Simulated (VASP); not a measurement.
# CoSn (P6mm) in VASP: further runs

CoSn is run at these levels: PBEsol; tasks: single point.

Program: VASP 6.6.1. These are calculated values, not measurements. Logs are shortened: lines on timing, memory, paths and dates and some standing lists are left out, and cuts for length are marked.

## Step 1: The cell of the first run

The structure is hexagonal, space group P6mm (No. 183). Conventional cell: a = 5.220 Å, b = 5.220 Å, c = 4.168 Å, α = 90.00°, β = 90.00°, γ = 120.00°. Within 3.4 Å of Co (site symmetry 2mm) lie 6 Sn at 2.57 to 2.61 Å and 4 Co at 2.61 Å. Sn (site symmetry 3m) has 6 Co at 2.57 Å and 3 Sn at 3.01 Å within 3.4 Å. Sn (site symmetry 6mm) has 6 Co at 2.61 Å within 3.4 Å.

## Step 2: Single point, PBEsol (atoms displaced along a vibrational mode)

Input file INCAR:

```
ALGO = Fast
EDIFF = 1E-6
ENCUT = 520
GGA = PS
ISIF = 2
ISMEAR = 0
LASPH = T
LCHARG = F
LREAL = F
LWAVE = F
NBANDS = 44
NELM = 80
PREC = Accurate
SIGMA = 0.15
```

Input file KPOINTS:

```
k-points
0
Gamma
  12 12 12
```

Input file POSCAR:

```
CoSn
1.0
    5.2197158240      0.0000000000      0.0000000000
   -2.6098579120      4.5204065041      0.0000000000
    0.0000000000      0.0000000000      4.1684718855
Co Sn
3 3
Direct
    0.0000000000      0.5000000000      0.0041421778
    0.5000000000      0.5000000000      0.0041421778
    0.5000000000      0.0000000000      0.0041421778
    0.6666666667      0.3333333333      0.5041123258
    0.3333333333      0.6666666667      0.5041123258
    0.0000000000      0.0000000000     -0.0143937639
```

Potentials or basis: VASP PAW PBE potentials, release 64 (Co, Sn_d).

On the command line:

```sh
> cat potpaw_PBE.64/Co/POTCAR potpaw_PBE.64/Sn_d/POTCAR > POTCAR
> mpirun -np 1 vasp_std > vasp.out
```

OUTCAR:

```text
EDIFF = 1E-6
   ENCUT = 520
   GGA = PS
   ISIF = 2
   ISMEAR = 0
   LASPH = T
   LREAL = F
   NELM = 80
   PREC = Accurate

 ion  position               nearest neighbor table
   1  0.000  0.500  0.004-   4 2.57   5 2.57   4 2.57   5 2.57   3 2.61   3 2.61   2 2.61   2 2.61
                             6 2.61   6 2.61
   2  0.500  0.500  0.004-   4 2.57   5 2.57   4 2.57   5 2.57   3 2.61   3 2.61   1 2.61   1 2.61
                             6 2.61   6 2.61
   3  0.500  0.000  0.004-   4 2.57   5 2.57   4 2.57   5 2.57   1 2.61   2 2.61   2 2.61   1 2.61
                             6 2.61   6 2.61
   4  0.667  0.333  0.504-   3 2.57   1 2.57   2 2.57   3 2.57   1 2.57   2 2.57   5 3.01   5 3.01
                             5 3.01   6 3.62   6 3.62   6 3.62   6 3.71   6 3.71   6 3.71
   5  0.333  0.667  0.504-   3 2.57   1 2.57   2 2.57   3 2.57   1 2.57   2 2.57   4 3.01   4 3.01
                             4 3.01   6 3.62   6 3.62   6 3.62   6 3.71   6 3.71   6 3.71
   6  0.000  0.000  0.986-   1 2.61   2 2.61   1 2.61   2 2.61   3 2.61   3 2.61   5 3.62   4 3.62
                             5 3.62   4 3.62   5 3.62   4 3.62   4 3.71   5 3.71   4 3.71   5 3.71

  LATTYP: Found a hexagonal cell.
 ALAT       =     5.2197158240
 C/A-ratio  =     0.7986013082

  Lattice vectors:

 A1 = (   5.2197158240,   0.0000000000,   0.0000000000)
 A2 = (  -2.6098579120,   4.5204065041,   0.0000000000)
 A3 = (   0.0000000000,   0.0000000000,   4.1684718855)

Analysis of symmetry for initial positions (statically):
=====================================================================
 Subroutine PRICEL returns:
 Original cell was already a primitive cell.

 Routine SETGRP: Setting up the symmetry group for a
 hexagonal supercell.

 Subroutine GETGRP returns: Found 12 space group operations
 (whereof 12 operations were pure point group operations)
 out of a pool of 24 trial point group operations.

The static configuration has the point symmetry C_6v.

Analysis of symmetry for dynamics (positions and initial velocities):
=====================================================================
 Subroutine PRICEL returns:
 Original cell was already a primitive cell.

 Routine SETGRP: Setting up the symmetry group for a
 hexagonal supercell.

 Subroutine GETGRP returns: Found 12 space group operations
 (whereof 12 operations were pure point group operations)
 out of a pool of 24 trial point group operations.

The dynamic configuration has the point symmetry C_6v.

 Subroutine INISYM returns: Found 12 space group operations
 (whereof 12 operations are pure point group operations),
 and found     1 'primitive' translations

----------------------------------------------------------------------------------------
[... 111 lines left out ...]
   PSTRESS=    0.0 pullay stress
   NELECT =      69.0000    total number of electrons
   NUPDOWN=      -1.0000    fix difference up-down
   EMIN   =  10.00;   EMAX   =-10.00  energy-range for DOS
   EFERMI =   0.00;   METHOD = LEGACY
   ISMEAR =     0;   SIGMA  =   0.15  broadening in eV -4-tet -1-fermi 0-gaus
   EFERMI_NEDOS =   21; number of points for ismear=-14 and -15
   IALGO  =     68    algorithm
   IMIX   =      4    mixing-type and parameters
     AMIX     =   0.40;   BMIX     =  1.00
     AMIX_MAG =   1.60;   BMIX_MAG =  1.00
  volume/ion in A,a.u.               =      16.39       110.62
  Fermi-wavevector in a.u.,A,eV,Ry     =   1.454646  2.748883 28.789877  2.115996
  Thomas-Fermi vector in A             =   2.571773
   LORBIT       =      0    0 simple, 1 ext, 2 COOP (PROOUT), +10 PAW based schemes
   GGA     = PS    functional components
   LHFCALC =     F    Hartree Fock is set to
   AEXX    =    0.0000 exact exchange contribution
   IVDW    =     0    specifies the selected vdW correction
   LEPSILON=     F    determine dielectric tensor
   LRPA    =     F    only Hartree local field effects (RPA)
 non-spin polarized calculation
 RMM-DIIS sequential band-by-band and
 Gauss-broadening in eV      SIGMA  =   0.15
  energy-cutoff  :      520.00
  volume of cell :       98.36
 maximum number of plane-waves:      2674
 NGX is ok and might be reduce to    40
   NGX = 19   NGY = 19   NGZ = 15

 number of electron      68.9999998 magnetization

 Free energy of the ion-electron system (eV)
  ---------------------------------------------------
  ext. energy  EPLUGINS =         0.00000000
  ---------------------------------------------------
  free energy    TOTEN  =       -36.96913859 eV

  energy without entropy =      -36.92950120  energy(sigma->0) =      -36.94931989

 E-fermi :  10.2048     XC(G=0): -12.0963

 val. band max:       10.2041609155   @ k =   0.0833   0.0833   0.3333
 cond. band min:      10.2063587934   @ k =   0.2500   0.1667   0.3333
 fundamental gap:      0.0021978779
 Fermi energy:        10.2048034803

 k-point     1 :       0.0000    0.0000    0.0000
  band No.  band energies     occupation
      1     -11.1954      2.00000
      2     -11.0897      2.00000
      3     -11.0897      2.00000
      4     -11.0826      2.00000
      5     -11.0826      2.00000
      6     -11.0003      2.00000
[... 1117 lines left out ...]
     43      14.8339      0.00000
     44      16.3508      0.00000

 [... further k-points ...]

------------------------ aborting loop because EDIFF is reached ----------------------------------------

  FORCE on cell =-STRESS in cart. coord.  units (eV):
  Direction    XX          YY          ZZ          XY          YZ          ZX
  --------------------------------------------------------------------------------------
  -------------------------------------------------------------------------------------
  Total       -0.0350631     -0.0350631      0.0551872      0.0000000      0.0000000      0.0000000
  in kB       -0.5711618     -0.5711618      0.8989755      0.0000000      0.0000000      0.0000000
  external PRESSURE =      -0.0811160 kB  Pullay stress =       0.0000000 kB

 VOLUME and BASIS-vectors are now :
 -----------------------------------------------------------------------------
  energy-cutoff  :      520.00
  volume of cell :       98.36
      direct lattice vectors                 reciprocal lattice vectors
     5.219715824  0.000000000  0.000000000     0.191581311  0.110609521  0.000000000
    -2.609857912  4.520406504  0.000000000     0.000000000  0.221219043  0.000000000
     0.000000000  0.000000000  4.168471885     0.000000000  0.000000000  0.239896064

 POSITION                                       TOTAL-FORCE (eV/Angst)
 -----------------------------------------------------------------------------------
     -1.30493      2.26020      0.01727        -0.000000      0.000000     -0.042593
      1.30493      2.26020      0.01727         0.000000      0.000000     -0.042593
      2.60986      0.00000      0.01727         0.000000     -0.000000     -0.042593
      2.60986      1.50680      2.10138         0.000000      0.000000     -0.087008
     -0.00000      3.01360      2.10138        -0.000000      0.000000     -0.087008
      0.00000      0.00000      4.10847        -0.000000      0.000000      0.301793
 -----------------------------------------------------------------------------------
    total drift:                                0.000000      0.000001      0.000714

  FREE ENERGIE OF THE ION-ELECTRON SYSTEM (eV)
  ---------------------------------------------------
  free  energy   TOTEN  =       -36.9691385890 eV

  energy  without entropy=      -36.9295012001  energy(sigma->0) =      -36.94931989
```

stdout:

```text
POSCAR found type information on POSCAR CoSn
 POSCAR found :  2 types and       6 ions
 scaLAPACK will be used
 -----------------------------------------------------------------------------
|                                                                             |
|                                                                             |
|     You enforced a specific xc type in the INCAR file but a different       |
|     I HOPE YOU KNOW WHAT YOU ARE DOING!                                     |
|                                                                             |
 -----------------------------------------------------------------------------

 LDA part: xc-table for (Slater+PW92), standard interpolation
 POSCAR, INCAR and KPOINTS ok, starting setup
 FFT: planning ... GRIDC
 FFT: planning ... GRID_SOFT
 FFT: planning ... GRID
 WAVECAR not read
 entering main loop
WARNING in EDDRMM: call to ZHEGV failed, returncode =   8  4     42
WARNING in EDDRMM: call to ZHEGV failed, returncode =   8  4     41
WARNING in EDDRMM: call to ZHEGV failed, returncode =   8  4     43
WARNING in EDDRMM: call to ZHEGV failed, returncode =   6  3     40
WARNING in EDDRMM: call to ZHEGV failed, returncode =   6  3     42
```

It took 5 min on 1 thread of AMD EPYC 9R45 (Zen 5), shared host; peak memory 0.51 GiB.

What came out:

* Free energy: -36.9691 eV
* Pressure: 0.0 GPa
* Largest force: 0.302 eV/Å
* Band gap on the k mesh: zero (an odd number of electrons rules out a gap without spin polarisation)

Forces in eV/Å, atoms in the order of the input:
```
Co   0.000  0.000 -0.043
Co   0.000  0.000 -0.043
Co   0.000  0.000 -0.043
Sn   0.000  0.000 -0.087
Sn   0.000  0.000 -0.087
Sn   0.000  0.000  0.302
```

Stress tensor (GPa, compression positive):
```
-0.06  0.00  0.00
 0.00 -0.06  0.00
 0.00  0.00  0.09
```

Caveat: the cell differs from its parent crystal (atoms displaced along a vibrational mode); the PAW data sets were made with another functional, which shifts forces and pressure a little; spin-orbit coupling is left out, which moves the levels of the heavy elements; the run has no spin polarisation. Spin polarisation is off, so any magnetic state and its effect on volume and gap are missing.

## Step 3: Single point, PBEsol (atoms displaced along a vibrational mode)

Input file INCAR:

```
PREC = Accurate
ENCUT = 520
EDIFF = 1E-6
ISMEAR = 0
SIGMA = 0.15
LREAL = F
LASPH = T
NELM = 100
ALGO = Fast
ISIF = 2
LWAVE = F
LCHARG = F
GGA = PS
NBANDS = 44
```

Input file KPOINTS:

```
regular mesh
0
Gamma
  12 12 12
```

Input file POSCAR:

```
CoSn
1.0
    5.2197158240      0.0000000000      0.0000000000
   -2.6098579120      4.5204065041      0.0000000000
    0.0000000000      0.0000000000      4.1684718855
Co Sn
3 3
Direct
    0.0000000000      0.5000000000     -0.0020710889
    0.5000000000      0.5000000000     -0.0020710889
    0.5000000000      0.0000000000     -0.0020710889
    0.6666666667      0.3333333333      0.4979438371
    0.3333333333      0.6666666667      0.4979438371
    0.0000000000      0.0000000000      0.0071968819
```

Potentials or basis: VASP PAW PBE potentials, release 64 (Co, Sn_d).

On the command line:

```sh
> cat potpaw_PBE.64/Co/POTCAR potpaw_PBE.64/Sn_d/POTCAR > POTCAR
> mpirun -np 1 vasp_std > vasp.out
```

Wall time 4.8 min (1 thread of AMD EPYC 9R45 (Zen 5), shared host); peak memory 0.51 GiB.

Results (log left out):

```
Free energy            : -36.9779 eV
Pressure               : 0.0 GPa
Largest force          : 0.151 eV/Å
Band gap on the k mesh : zero (an odd number of electrons rules out a gap without spin polarisation)
```

Forces in eV/Å, atoms in the order of the input:
```
Co   0.000  0.000  0.021
Co   0.000  0.000  0.021
Co   0.000  0.000  0.021
Sn   0.000  0.000  0.044
Sn   0.000  0.000  0.044
Sn   0.000  0.000 -0.151
```

Stress tensor (GPa, compression positive):
```
-0.06  0.00  0.00
 0.00 -0.06  0.00
 0.00  0.00  0.12
```

Levels at points of the mesh, in eV from the Fermi level:
```
           k point  band 30  band 31  band 32  band 33  band 34  band 35  band 36  band 37  band 38  band 39
(0.00, 0.00, 0.00)    -0.48    -0.47    -0.47    -0.43    -0.43     0.50     0.66     1.41     1.41     2.96
(0.50, 0.00, 0.00)    -0.99    -0.68    -0.46    -0.44     0.72     1.03     1.75     1.85     2.65     3.42
(0.00, 0.00, 0.50)    -0.99    -0.99    -0.54    -0.52    -0.52    -0.42    -0.42    -0.20     0.50     1.39
(0.50, 0.00, 0.50)    -1.28    -1.01    -0.73    -0.53    -0.46    -0.44    -0.14     0.42     1.29     4.11
```

Caveat: the cell differs from its parent crystal (atoms displaced along a vibrational mode); the PAW data sets were made with another functional, which shifts forces and pressure a little; spin-orbit coupling is left out, which moves the levels of the heavy elements; the run has no spin polarisation.
